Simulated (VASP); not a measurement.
# InSb (P4/mmm) in VASP: single point with LDA

Aim: the single point of InSb with LDA.

All numbers are computed with VASP 6.6.1; they aren't measurements. Logs are shortened: lines on timing, memory, paths and dates and some standing lists are left out, and cuts for length are marked.

## Step 1: The cell of the first run

It takes space group P4/mmm (No. 123, tetragonal). The conventional cell has a = 3.077 Å, b = 3.077 Å, c = 6.215 Å, α = 90.00°, β = 90.00°, γ = 90.00°. Within 4.0 Å of In (site symmetry 4/mmm) lie 4 In at 3.08 Å and 2 Sb at 3.11 Å. Sb (site symmetry 4/mmm) has 4 Sb at 3.08 Å and 2 In at 3.11 Å within 4.0 Å.

## Step 2: Single point, LDA

INCAR

```
SYSTEM = InSb
  PREC = Accurate
  ENCUT = 500
  EDIFF = 1E-6
  ISMEAR = 0
  SIGMA = 0.1
  LREAL = .FALSE.
  LASPH = .TRUE.
  NELM = 120
  ALGO = Normal
  ISIF = 2
  LWAVE = .FALSE.
  LCHARG = .FALSE.
  NBANDS = 16
  GGA_COMPAT = .FALSE.
```

KPOINTS

```
Automatic mesh
0
G
  6 6 4
  0 0 0
```

POSCAR

```
InSb
1.0
    3.0766560000      0.0000000000      0.0000000000
    0.0000000000      3.0766560000      0.0000000000
    0.0000000000      0.0000000000      6.2154700000
In Sb
1 1
Direct
    0.0000000000      0.0000000000      0.0000000000
    0.0000000000      0.0000000000      0.5000000000
```

Potentials or basis: VASP PAW LDA potentials, release 64 (In_d, Sb).

Command:

```sh
cat potpaw_LDA.64/In_d/POTCAR potpaw_LDA.64/Sb/POTCAR > POTCAR
mpirun -np 1 vasp_std > vasp.out
```

OUTCAR:

```text
SYSTEM = InSb
   PREC = Accurate
   ENCUT = 500
   EDIFF = 1E-6
   ISMEAR = 0
   LREAL = .FALSE.
   LASPH = .TRUE.
   NELM = 120
   ISIF = 2

 ion  position               nearest neighbor table
   1  0.000  0.000  0.000-   2 3.11   2 3.11
   2  0.000  0.000  0.500-   1 3.11   1 3.11

  LATTYP: Found a simple tetragonal cell.
 ALAT       =     3.0766560000
 C/A-ratio  =     2.0202031036

  Lattice vectors:

 A1 = (   3.0766560000,   0.0000000000,   0.0000000000)
 A2 = (   0.0000000000,   3.0766560000,   0.0000000000)
 A3 = (   0.0000000000,   0.0000000000,   6.2154700000)

Analysis of symmetry for initial positions (statically):
=====================================================================
 Subroutine PRICEL returns:
 Original cell was already a primitive cell.

 Routine SETGRP: Setting up the symmetry group for a
 simple tetragonal supercell.

 Subroutine GETGRP returns: Found 16 space group operations
 (whereof 16 operations were pure point group operations)
 out of a pool of 16 trial point group operations.

The static configuration has the point symmetry D_4h.

Analysis of symmetry for dynamics (positions and initial velocities):
=====================================================================
 Subroutine PRICEL returns:
 Original cell was already a primitive cell.

 Routine SETGRP: Setting up the symmetry group for a
 simple tetragonal supercell.

 Subroutine GETGRP returns: Found 16 space group operations
 (whereof 16 operations were pure point group operations)
 out of a pool of 16 trial point group operations.

The dynamic configuration has the point symmetry D_4h.

 Subroutine INISYM returns: Found 16 space group operations
 (whereof 16 operations are pure point group operations),
 and found     1 'primitive' translations

----------------------------------------------------------------------------------------

                                     Primitive cell

  volume of cell :      58.8345

  direct lattice vectors                    reciprocal lattice vectors
     3.076656000  0.000000000  0.000000000     0.325028212  0.000000000  0.000000000
     0.000000000  3.076656000  0.000000000     0.000000000  0.325028212  0.000000000
     0.000000000  0.000000000  6.215470000     0.000000000  0.000000000  0.160888879

  length of vectors
     3.076656000  3.076656000  6.215470000     0.325028212  0.325028212  0.160888879

  position of ions in fractional coordinates (direct lattice)
     0.000000000  0.000000000  0.000000000
     0.000000000  0.000000000  0.500000000

  ion indices of the primitive-cell ions
   primitive index   ion index
                 1           1
                 2           2

----------------------------------------------------------------------------------------

 KPOINTS: Automatic mesh

Automatic generation of k-mesh.
 Grid dimensions read from file:
 generate k-points for:    6    6    4

 Generating k-lattice:

  Cartesian coordinates                     Fractional coordinates (reciprocal lattice)
     0.054171369  0.000000000  0.000000000     0.166666667  0.000000000  0.000000000
     0.000000000  0.054171369  0.000000000     0.000000000  0.166666667  0.000000000
     0.000000000  0.000000000  0.040222220     0.000000000  0.000000000  0.250000000

  Length of vectors
     0.054171369  0.054171369  0.040222220

  Shift w.r.t. Gamma in fractional coordinates (k-lattice)
     0.000000000  0.000000000  0.000000000

 Subroutine IBZKPT returns following result:
 ===========================================

 Found     30 irreducible k-points:

 Following reciprocal coordinates:
            Coordinates               Weight
  0.000000  0.000000  0.000000      1.000000
  0.166667  0.000000  0.000000      4.000000
  0.333333  0.000000  0.000000      4.000000
  0.500000  0.000000  0.000000      2.000000
  0.166667  0.166667  0.000000      4.000000
  0.333333  0.166667  0.000000      8.000000
[... 16 lines left out ...]
  0.333333  0.000000  0.500000      4.000000
  0.500000  0.000000  0.500000      2.000000
 [... further k-points ...]
   k-points           NKPTS =     30   k-points in BZ     NKDIM =     30   number of bands    NBANDS=     16
   number of dos      NEDOS =    301   number of ions     NIONS =      2
   total plane-waves  NPLWV =  27648
   dimension x,y,z NGX =    24 NGY =   24 NGZ =   48
   dimension x,y,z NGXF=    48 NGYF=   48 NGZF=   96
   ions per type =               1   1
   NGX,Y,Z   is equivalent  to a cutoff of  12.97, 12.97, 12.84 a.u.
   NGXF,Y,Z  is equivalent  to a cutoff of  25.94, 25.94, 25.68 a.u.
 SYSTEM =  InSb
   PREC   = accura    normal or accurate (medium, high low for compatibility)
   ISTART =      0    job   : 0-new  1-cont  2-samecut
   ICHARG =      2    charge: 1-file 2-atom 10-const
   ISPIN  =      1    spin polarized calculation?
   LNONCOLLINEAR =      F non collinear calculations
   LSORBIT =      F    spin-orbit coupling
   LASPH  =      T    aspherical Exc in radial PAW
   ENCUT  =  500.0 eV  36.75 Ry    6.06 a.u.   5.61  5.61 11.33*2*pi/ulx,y,z
   NELM   =    120;   NELMIN=  2; NELMDL= -5     # of ELM steps
   EDIFF  = 0.1E-05   stopping-criterion for ELM
   LREAL  =      F    real-space projection
   EDIFFG = 0.1E-04   stopping-criterion for IOM
   NSW    =      0    number of steps for IOM
   IBRION =     -1    ionic relax: 0-MD 1-quasi-New 2-CG
   NFREE  =      0    steps in history (QN), initial steepest desc. (CG)
   ISIF   =      2    stress and relaxation
   ISYM   =      2    0-nonsym 1-usesym 2-fastsym
   POTIM  = 0.5000    time-step for ionic-motion
   TEBEG  =    0.0;   TEEND  =   0.0 temperature during run
   PSTRESS=    0.0 pullay stress
   NELECT =      18.0000    total number of electrons
   NUPDOWN=      -1.0000    fix difference up-down
   EMIN   =  10.00;   EMAX   =-10.00  energy-range for DOS
   EFERMI =   0.00;   METHOD = LEGACY
   ISMEAR =     0;   SIGMA  =   0.10  broadening in eV -4-tet -1-fermi 0-gaus
   EFERMI_NEDOS =   21; number of points for ismear=-14 and -15
   IALGO  =     38    algorithm
   IMIX   =      4    mixing-type and parameters
     AMIX     =   0.40;   BMIX     =  1.00
     AMIX_MAG =   1.60;   BMIX_MAG =  1.00
  volume/ion in A,a.u.               =      29.42       198.52
  Fermi-wavevector in a.u.,A,eV,Ry     =   1.103117  2.084590 16.556493  1.216868
  Thomas-Fermi vector in A             =   2.239571
   LORBIT       =      0    0 simple, 1 ext, 2 COOP (PROOUT), +10 PAW based schemes
   GGA     = CA    functional components
   LHFCALC =     F    Hartree Fock is set to
   AEXX    =    0.0000 exact exchange contribution
   IVDW    =     0    specifies the selected vdW correction
   LEPSILON=     F    determine dielectric tensor
   LRPA    =     F    only Hartree local field effects (RPA)
 non-spin polarized calculation
 Gauss-broadening in eV      SIGMA  =   0.10
  energy-cutoff  :      500.00
  volume of cell :       58.83
 maximum number of plane-waves:      1514
 NGX is ok and might be reduce to    24

 number of electron      17.9999986 magnetization

 Free energy of the ion-electron system (eV)
  ---------------------------------------------------
  ext. energy  EPLUGINS =         0.00000000
  ---------------------------------------------------
  free energy    TOTEN  =        -8.00140223 eV

  energy without entropy =       -7.99603672  energy(sigma->0) =       -7.99871947

 E-fermi :   6.4023     XC(G=0):  -9.8731

 val. band max:        6.3315932969   @ k =   0.5000   0.1667   0.2500
 cond. band min:       6.4457231782   @ k =   0.5000   0.3333   0.0000
 fundamental gap:      0.1141298813
 Fermi energy:         6.4023288759

 k-point     1 :       0.0000    0.0000    0.0000
  band No.  band energies     occupation
      1      -8.4856      2.00000
      2      -8.2494      2.00000
      3      -7.8888      2.00000
      4      -7.8888      2.00000
      5      -7.8122      2.00000
      6      -5.0696      2.00000
[... 8 lines left out ...]
     15      15.1523      0.00000
     16      15.9518      0.00000

 k-point     2 :       0.1667    0.0000    0.0000
  band No.  band energies     occupation
      1      -8.4073      2.00000
      2      -8.1826      2.00000
      3      -7.9508      2.00000
      4      -7.8837      2.00000
      5      -7.8587      2.00000
      6      -4.6512      2.00000
[... 8 lines left out ...]
     15      15.6906      0.00000
     16      15.6954      0.00000

 k-point     3 :       0.3333    0.0000    0.0000
  band No.  band energies     occupation
      1      -8.3280      2.00000
      2      -8.0707      2.00000
      3      -7.9733      2.00000
      4      -7.9502      2.00000
      5      -7.8734      2.00000
      6      -3.4764      2.00000
[... 8 lines left out ...]
     15      16.7180      0.00000
     16      17.0955      0.00000

 k-point     4 :       0.5000    0.0000    0.0000
  band No.  band energies     occupation
      1      -8.3059      2.00000
      2      -8.1289      2.00000
      3      -7.9953      2.00000
      4      -7.8683      2.00000
      5      -7.8521      2.00000
      6      -2.4260      2.00000
[... 8 lines left out ...]
     15      17.8801      0.00000
     16      18.2183      0.00000
[... 324 lines left out ...]
 k-point    22 :       0.1667    0.0000    0.5000
  band No.  band energies     occupation
      1      -8.4068      2.00000
      2      -8.1657      2.00000
      3      -7.9526      2.00000
      4      -7.8843      2.00000
      5      -7.8588      2.00000
      6      -4.5166      2.00000
[... 8 lines left out ...]
     15      17.1686      0.00000
     16      17.8653      0.00000

 k-point    23 :       0.3333    0.0000    0.5000
  band No.  band energies     occupation
      1      -8.3260      2.00000
      2      -8.0735      2.00000
      3      -7.9614      2.00000
      4      -7.9502      2.00000
      5      -7.8740      2.00000
      6      -3.3681      2.00000
[... 8 lines left out ...]
     15      16.2653      0.00000
     16      16.3622      0.00000

 k-point    24 :       0.5000    0.0000    0.5000
  band No.  band energies     occupation
      1      -8.3042      2.00000
      2      -8.1316      2.00000
      3      -7.9953      2.00000
      4      -7.8688      2.00000
      5      -7.8418      2.00000
      6      -2.3704      2.00000
[... 8 lines left out ...]
     15      17.3373      0.00000
     16      17.4881      0.00000

 [... further k-points ...]
[... 5 lines left out ...]
  --------------------------------------------------------------------------------------
  -------------------------------------------------------------------------------------
  Total       -1.2038130     -1.2038130     -1.0310850      0.0000000      0.0000000      0.0000000
  in kB      -32.7821752    -32.7821752    -28.0784536      0.0000000      0.0000000      0.0000000
  external PRESSURE =     -31.2142680 kB  Pullay stress =       0.0000000 kB

 VOLUME and BASIS-vectors are now :
 -----------------------------------------------------------------------------
  energy-cutoff  :      500.00
  volume of cell :       58.83
      direct lattice vectors                 reciprocal lattice vectors
     3.076656000  0.000000000  0.000000000     0.325028212  0.000000000  0.000000000
     0.000000000  3.076656000  0.000000000     0.000000000  0.325028212  0.000000000
     0.000000000  0.000000000  6.215470000     0.000000000  0.000000000  0.160888879

 POSITION                                       TOTAL-FORCE (eV/Angst)
 -----------------------------------------------------------------------------------
      0.00000      0.00000      0.00000         0.000000      0.000000      0.000000
      0.00000      0.00000      3.10773         0.000000      0.000000      0.000000
 -----------------------------------------------------------------------------------
    total drift:                                0.000000     -0.000000     -0.000000

  FREE ENERGIE OF THE ION-ELECTRON SYSTEM (eV)
  ---------------------------------------------------
  free  energy   TOTEN  =        -8.0014022305 eV

  energy  without entropy=       -7.9960367162  energy(sigma->0) =       -7.99871947
```

It took 29 s on 1 thread of Intel Xeon 8259CL, shared host; peak memory 0.16 GiB.

What came out:

```yaml
Free_energy: -8.0014 eV
Pressure: -3.1 GPa
Band_gap_on_the_k_mesh: zero (bands 9 and 10 overlap by 5.86 eV)
```

Caveat: the cell stands under tension; spin-orbit coupling is left out, which moves the levels of the heavy elements.

The gap in the log of VASP goes by the Fermi energy; the results here count the filled bands.